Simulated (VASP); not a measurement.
# Si3N2 (R32) in VASP: relaxation of cell and atoms with PBE

Aim: the relaxation of cell and atoms of Si3N2 with PBE.

Everything below comes from runs of VASP 6.6.1. Logs are shortened: lines on timing, memory, paths and dates and some standing lists are left out, and cuts for length are marked.

**1. The cell of the first run**

It takes space group R32 (No. 155, trigonal). Conventional cell: a = 5.497 Å, b = 5.497 Å, c = 6.659 Å, α = 90.00°, β = 90.00°, γ = 120.00°. Si (site symmetry 2) has 4 N at 2.16 to 2.21 Å and 4 Si at 2.36 to 2.38 Å within 2.9 Å. Within 2.9 Å of N (site symmetry 3) lie 6 Si at 2.16 to 2.21 Å.

The cell was generated, and may not be a known phase.

**2. Relaxation of cell and atoms, PBE**

File INCAR:

```
SYSTEM = Si3N2
PREC = Accurate
ENCUT = 600
EDIFF = 1E-7
ISMEAR = 0
SIGMA = 0.2
LREAL = .FALSE.
LASPH = .TRUE.
NELM = 120
ALGO = Normal
ISIF = 3
LWAVE = .FALSE.
LCHARG = .FALSE.
GGA = PE
IBRION = 2
NSW = 36
EDIFFG = -0.08
GGA_COMPAT = .FALSE.
NELMIN = 4
```

File KPOINTS:

```
regular mesh
0
G
  4 4 4
  0 0 0
```

File POSCAR:

```
Si3N2
1.0
    2.7485563500      1.5868797500      2.2195562300
   -2.7485563500      1.5868797500      2.2195562300
    0.0000000000     -3.1737595000      2.2195562300
Si N
3 2
Direct
    0.0000000000      0.2500000000      0.7500000000
    0.7500000000      0.0000000000      0.2500000000
    0.2500000000      0.7500000000      0.0000000000
    0.2599999900      0.2599999900      0.2599999900
    0.7400000100      0.7400000100      0.7400000100
```

Potentials or basis: VASP PAW PBE potentials, release 64 (Si, N).

Run with:

```
$ cat potpaw_PBE.64/Si/POTCAR potpaw_PBE.64/N/POTCAR > POTCAR
$ mpirun -np 1 vasp_std > vasp.out
```

OUTCAR:

```text
SYSTEM = Si3N2
   PREC = Accurate
   ENCUT = 600
   EDIFF = 1E-7
   ISMEAR = 0
   LREAL = .FALSE.
   LASPH = .TRUE.
   NELM = 120
   ISIF = 3
   GGA = PE
   IBRION = 2
   NSW = 36
   EDIFFG = -0.08
   NELMIN = 4

 ion  position               nearest neighbor table
   1  0.000  0.250  0.750-   5 2.16   4 2.16   4 2.21   5 2.21   3 2.36   2 2.36   3 2.38   2 2.38

   2  0.750  0.000  0.250-   4 2.16   5 2.16   5 2.21   4 2.21   3 2.36   1 2.36   3 2.38   1 2.38

   3  0.250  0.750  0.000-   4 2.16   5 2.16   4 2.21   5 2.21   1 2.36   2 2.36   2 2.38   1 2.38

   4  0.260  0.260  0.260-   2 2.16   3 2.16   1 2.16   3 2.21   1 2.21   2 2.21
   5  0.740  0.740  0.740-   1 2.16   3 2.16   2 2.16   3 2.21   2 2.21   1 2.21

  LATTYP: Found a trigonal (rhomboedric) cell.
 ALAT       =     3.8728773810
 COS(alpha) =    -0.0073300551

  Lattice vectors:

 A1 = (   2.7485563500,   1.5868797500,   2.2195562300)
 A2 = (  -2.7485563500,   1.5868797500,   2.2195562300)
 A3 = (   0.0000000000,  -3.1737595000,   2.2195562300)

Analysis of symmetry for initial positions (statically):
=====================================================================
 Subroutine PRICEL returns:
 Original cell was already a primitive cell.

 Routine SETGRP: Setting up the symmetry group for a
 trigonal (rhombohedral) supercell.

 Subroutine GETGRP returns: Found  6 space group operations
 (whereof  6 operations were pure point group operations)
 out of a pool of 12 trial point group operations.

The static configuration has the point symmetry D_3 .

Analysis of symmetry for dynamics (positions and initial velocities):
=====================================================================
 Subroutine PRICEL returns:
 Original cell was already a primitive cell.

 Routine SETGRP: Setting up the symmetry group for a
 trigonal (rhombohedral) supercell.

 Subroutine GETGRP returns: Found  6 space group operations
 (whereof  6 operations were pure point group operations)
 out of a pool of 12 trial point group operations.

The dynamic configuration has the point symmetry D_3 .

 Subroutine INISYM returns: Found  6 space group operations
 (whereof  6 operations are pure point group operations),
 and found     1 'primitive' translations

----------------------------------------------------------------------------------------

                                     Primitive cell

  volume of cell :      58.0853

  direct lattice vectors                    reciprocal lattice vectors
     2.748556350  1.586879750  2.219556230     0.181913680  0.105027912  0.150180171
    -2.748556350  1.586879750  2.219556230    -0.181913680  0.105027912  0.150180171
     0.000000000 -3.173759500  2.219556230     0.000000000 -0.210055824  0.150180171

  length of vectors
     3.872877381  3.872877381  3.872877383     0.258219931  0.258219931  0.258219931

  position of ions in fractional coordinates (direct lattice)
     0.000000000  0.250000000  0.750000000
     0.750000000  0.000000000  0.250000000
     0.250000000  0.750000000  0.000000000
     0.259999990  0.259999990  0.259999990
     0.740000010  0.740000010  0.740000010

  ion indices of the primitive-cell ions
   primitive index   ion index
                 1           1
                 2           2
                 3           3
                 4           4
                 5           5

----------------------------------------------------------------------------------------

 KPOINTS: regular mesh

Automatic generation of k-mesh.
 Grid dimensions read from file:
 generate k-points for:    4    4    4

 Generating k-lattice:

  Cartesian coordinates                     Fractional coordinates (reciprocal lattice)
     0.045478420  0.026256978  0.037545043     0.250000000  0.000000000  0.000000000
    -0.045478420  0.026256978  0.037545043     0.000000000  0.250000000  0.000000000
     0.000000000 -0.052513956  0.037545043     0.000000000  0.000000000  0.250000000

  Length of vectors
     0.064554983  0.064554983  0.064554983

  Shift w.r.t. Gamma in fractional coordinates (k-lattice)
     0.000000000  0.000000000  0.000000000

 Subroutine IBZKPT returns following result:
 ===========================================

 Found     13 irreducible k-points:

 Following reciprocal coordinates:
            Coordinates               Weight
  0.000000  0.000000  0.000000      1.000000
  0.250000 -0.000000  0.000000      6.000000
  0.500000 -0.000000  0.000000      3.000000
  0.250000  0.250000  0.000000      6.000000
  0.500000  0.250000  0.000000     12.000000
 -0.250000  0.250000  0.000000      6.000000
  0.500000  0.500000  0.000000      3.000000
  0.250000  0.250000  0.250000      2.000000
  0.500000  0.250000  0.250000      6.000000
 -0.250000  0.250000  0.250000      6.000000
  0.500000  0.500000  0.250000      6.000000
 -0.250000  0.500000  0.250000      6.000000
  0.500000  0.500000  0.500000      1.000000
   k-points           NKPTS =     13   k-points in BZ     NKDIM =     13   number of bands    NBANDS=     15
   number of dos      NEDOS =    301   number of ions     NIONS =      5
   total plane-waves  NPLWV =  32768
   dimension x,y,z NGX =    32 NGY =   32 NGZ =   32
   dimension x,y,z NGXF=    64 NGYF=   64 NGZF=   64
   ions per type =               3   2
   NGX,Y,Z   is equivalent  to a cutoff of  13.74, 13.74, 13.74 a.u.
   NGXF,Y,Z  is equivalent  to a cutoff of  27.47, 27.47, 27.47 a.u.
 SYSTEM =  Si3N2
   PREC   = accura    normal or accurate (medium, high low for compatibility)
   ISTART =      0    job   : 0-new  1-cont  2-samecut
   ICHARG =      2    charge: 1-file 2-atom 10-const
   ISPIN  =      1    spin polarized calculation?
   LNONCOLLINEAR =      F non collinear calculations
   LSORBIT =      F    spin-orbit coupling
   LASPH  =      T    aspherical Exc in radial PAW
   ENCUT  =  600.0 eV  44.10 Ry    6.64 a.u.   7.74  7.74  7.74*2*pi/ulx,y,z
   NELM   =    120;   NELMIN=  4; NELMDL= -5     # of ELM steps
   EDIFF  = 0.1E-06   stopping-criterion for ELM
   LREAL  =      F    real-space projection
   EDIFFG = -.8E-01   stopping-criterion for IOM
   NSW    =     36    number of steps for IOM
   IBRION =      2    ionic relax: 0-MD 1-quasi-New 2-CG
   NFREE  =      1    steps in history (QN), initial steepest desc. (CG)
   ISIF   =      3    stress and relaxation
   ISYM   =      2    0-nonsym 1-usesym 2-fastsym
   POTIM  = 0.5000    time-step for ionic-motion
   TEBEG  =    0.0;   TEEND  =   0.0 temperature during run
   PSTRESS=    0.0 pullay stress
   NELECT =      22.0000    total number of electrons
   NUPDOWN=      -1.0000    fix difference up-down
   EMIN   =  10.00;   EMAX   =-10.00  energy-range for DOS
   EFERMI =   0.00;   METHOD = LEGACY
   ISMEAR =     0;   SIGMA  =   0.20  broadening in eV -4-tet -1-fermi 0-gaus
   EFERMI_NEDOS =   21; number of points for ismear=-14 and -15
   IALGO  =     38    algorithm
   IMIX   =      4    mixing-type and parameters
     AMIX     =   0.40;   BMIX     =  1.00
     AMIX_MAG =   1.60;   BMIX_MAG =  1.00
  volume/ion in A,a.u.               =      11.62        78.40
  Fermi-wavevector in a.u.,A,eV,Ry     =   1.184478  2.238339 19.088816  1.402988
  Thomas-Fermi vector in A             =   2.320692
   LORBIT       =      0    0 simple, 1 ext, 2 COOP (PROOUT), +10 PAW based schemes
   GGA     = PE    functional components
   LHFCALC =     F    Hartree Fock is set to
   AEXX    =    0.0000 exact exchange contribution
   IVDW    =     0    specifies the selected vdW correction
   LEPSILON=     F    determine dielectric tensor
   LRPA    =     F    only Hartree local field effects (RPA)
 conjugate gradient relaxation of ions
 non-spin polarized calculation
 Gauss-broadening in eV      SIGMA  =   0.20
  energy-cutoff  :      600.00
  volume of cell :       58.09
 maximum number of plane-waves:      1952
 NGX is ok and might be reduce to    32

--------------------------------------- Ionic step        1  -------------------------------------------

 number of electron      22.0000000 magnetization

 Free energy of the ion-electron system (eV)
  ---------------------------------------------------
  ext. energy  EPLUGINS =         0.00000000
  ---------------------------------------------------
  free energy    TOTEN  =       -26.58111285 eV

  energy without entropy =      -26.55282773  energy(sigma->0) =      -26.56697029

------------------------ aborting loop because EDIFF is reached ----------------------------------------

  FORCE on cell =-STRESS in cart. coord.  units (eV):
  Direction    XX          YY          ZZ          XY          YZ          ZX
  --------------------------------------------------------------------------------------
  -------------------------------------------------------------------------------------
  Total        1.9411433      1.9411433     11.5246601      0.0000000      0.0000000      0.0000000
  in kB       53.5429263     53.5429264    317.8869075      0.0000000      0.0000000      0.0000000
  external PRESSURE =     141.6575867 kB  Pullay stress =       0.0000000 kB
[... 98 lines left out ...]
  FREE ENERGIE OF THE ION-ELECTRON SYSTEM (eV)
  ---------------------------------------------------
  free  energy   TOTEN  =       -28.2990299323 eV

  energy  without entropy=      -28.2726211803  energy(sigma->0) =      -28.28582556

 E-fermi :   5.8040     XC(G=0):  -9.8078

 val. band max:        5.7728935804   @ k =   0.5000   0.5000   0.2500
 cond. band min:       5.8608224146   @ k =   0.5000   0.5000   0.5000
 fundamental gap:      0.0879288342
 Fermi energy:         5.8039907176

 k-point     1 :       0.0000    0.0000    0.0000
  band No.  band energies     occupation
      1     -11.2456      2.00000
      2      -9.5405      2.00000
      3      -2.2031      2.00000
      4      -2.2031      2.00000
      5      -0.4528      2.00000
      6       0.0263      2.00000
      7       0.0263      2.00000
      8       1.8896      2.00000
      9       2.3186      2.00000
     10       3.9507      2.00000
     11       3.9507      2.00000
     12       7.4291      0.00000
     13       7.5707      0.00000
     14       7.5707      0.00000
[... 203 lines left out ...]
      2      -9.6977      2.00000
      3      -2.5156      2.00000
      4      -2.5156      2.00000
      5      -0.8485      2.00000
      6      -0.7122      2.00000
      7      -0.7122      2.00000
      8      -0.6027      2.00000
      9       3.7690      2.00000
     10       5.8608      0.68779
     11       5.8608      0.68779
     12       7.6375      0.00000
     13       7.6747      0.00000
     14       7.6747      0.00000
     15       9.9756      0.00000

[... ionic steps 4 to 22 ...]

--------------------------------------- Ionic step       23  -------------------------------------------

 number of electron      22.0000000 magnetization

------------------------ aborting loop because EDIFF is reached ----------------------------------------
[... 73 lines left out ...]
--------------------------------------- Ionic step       25  -------------------------------------------

 number of electron      22.0000004 magnetization

 Free energy of the ion-electron system (eV)
  ---------------------------------------------------
  ext. energy  EPLUGINS =         0.00000000
  ---------------------------------------------------
  free energy    TOTEN  =       -32.37683275 eV

  energy without entropy =      -32.35678505  energy(sigma->0) =      -32.36680890

 E-fermi :   6.7987     XC(G=0): -10.5018

 val. band max:        6.7818316851   @ k =   0.5000  -0.0000   0.0000
 cond. band min:       7.1081028891   @ k =   0.2500   0.2500   0.0000
 fundamental gap:      0.3262712040
 Fermi energy:         6.7987105346

 k-point     1 :       0.0000    0.0000    0.0000
  band No.  band energies     occupation
      1     -10.6917      2.00000
      2      -8.3374      2.00000
      3      -1.2859      2.00000
      4      -1.2859      2.00000
      5       0.6715      2.00000
      6       0.6715      2.00000
      7       0.7215      2.00000
      8       3.6581      2.00000
      9       4.4625      2.00000
     10       5.9565      2.00000
     11       5.9565      2.00000
     12       8.7634      0.00000
     13       8.7634      0.00000
     14      10.6290      0.00000
[... 247 lines left out ...]
  FREE ENERGIE OF THE ION-ELECTRON SYSTEM (eV)
  ---------------------------------------------------
  free  energy   TOTEN  =       -32.3768327515 eV

  energy  without entropy=      -32.3567850498  energy(sigma->0) =      -32.36680890

 reached required accuracy - stopping structural energy minimisation
```

It took 4 min on 1 thread of Intel Xeon (Emerald Rapids), shared host; peak memory 0.18 GiB.

What came out:

```yaml
Free_energy: -32.3768 eV
Relaxed_volume: 13.26 Å³/atom
Relaxed_cell: a = 4.105 Å, b = 4.105 Å, c = 4.105 Å, α = 79.88°, β = 79.88°, γ = 79.88°
Space_group_after_relaxing_to_0.1_Å: R32 (No. 155)
Energy_gained_by_relaxing: 1159.1 meV/atom
Ionic_steps: 25
Pressure_after_relaxing: 0.2 GPa
Largest_force_after_relaxing: 0.046 eV/Å
Band_gap_on_the_k_mesh: 0.15 eV (least direct gap 0.82 eV)
```

Forces on the atoms (eV/Å):
```
Si   0.014 -0.025  0.000
Si   0.014  0.025  0.000
Si  -0.029  0.000  0.000
N    0.000  0.000  0.046
N    0.000  0.000 -0.046
```

Stress tensor (GPa, compression positive):
```
 0.36  0.00  0.00
 0.00  0.36  0.00
 0.00  0.00 -0.27
```

Step by step:
| step | energy change (eV) | largest force (eV/Å) | pressure (GPa) | volume (Å³) |
| --- | --- | --- | --- | --- |
| 1 | 0.0000 | 1.7589 | 14.17 | 58.09 |
| 2 | -1.2906 | 1.4582 | -7.32 | 66.98 |
| 3 | -1.7179 | 1.7846 | -16.88 | 75.91 |
| 4 | -2.4372 | 2.0260 | -17.88 | 76.75 |
| 5 | -3.8417 | 2.1065 | -13.34 | 78.27 |
| 6 | -3.9109 | 1.9157 | -10.76 | 78.42 |
| 7 | -3.9029 | 1.9870 | -11.65 | 78.38 |
| 8 | -4.2869 | 1.7688 | -7.73 | 74.18 |
| 9 | -4.6503 | 1.3500 | 3.36 | 66.52 |
| 10 | -4.6564 | 1.2932 | 5.72 | 65.32 |
| 11 | -4.9485 | 1.5554 | 4.65 | 64.33 |
| 12 | -5.1627 | 1.3975 | 1.49 | 60.99 |
| 13 | -5.2336 | 1.6470 | 2.18 | 62.27 |
| 14 | -5.2365 | 1.6068 | 1.96 | 61.99 |
| 15 | -5.4883 | 0.9440 | 1.57 | 61.94 |
| 16 | -5.5619 | 0.9520 | 1.00 | 61.88 |
| 17 | -5.7189 | 0.2901 | 5.82 | 62.37 |
| 18 | -5.7207 | 0.2748 | 5.30 | 62.33 |
| 19 | -5.7734 | 0.2704 | -0.37 | 65.47 |
| 20 | -5.7735 | 0.2758 | -0.58 | 65.59 |
| 21 | -5.7840 | 0.1614 | 0.15 | 65.85 |
| 22 | -5.7851 | 0.1136 | 0.48 | 65.97 |
| 23 | -5.7928 | 0.0409 | -0.42 | 66.49 |
| 24 | -5.7938 | 0.0648 | -0.86 | 66.74 |
| 25 | -5.7957 | 0.0461 | 0.15 | 66.30 |

Final structure:
```
Si N
1.0
     2.63553    1.52162    2.75547
    -2.63553    1.52162    2.75547
     0.00000   -3.04325    2.75547
Si N
3 2
Direct
  0.00000 0.32697 0.67303
  0.67303 0.00000 0.32697
  0.32697 0.67303 0.00000
  0.33216 0.33216 0.33216
  0.66784 0.66784 0.66784
```

Caveat: the relaxation stopped at a loose force limit of 0.08 eV/Å, so its end isn't a converged minimum. A k mesh can miss the band edges.

The gap in the log of VASP goes by the Fermi energy; the results here count the filled bands.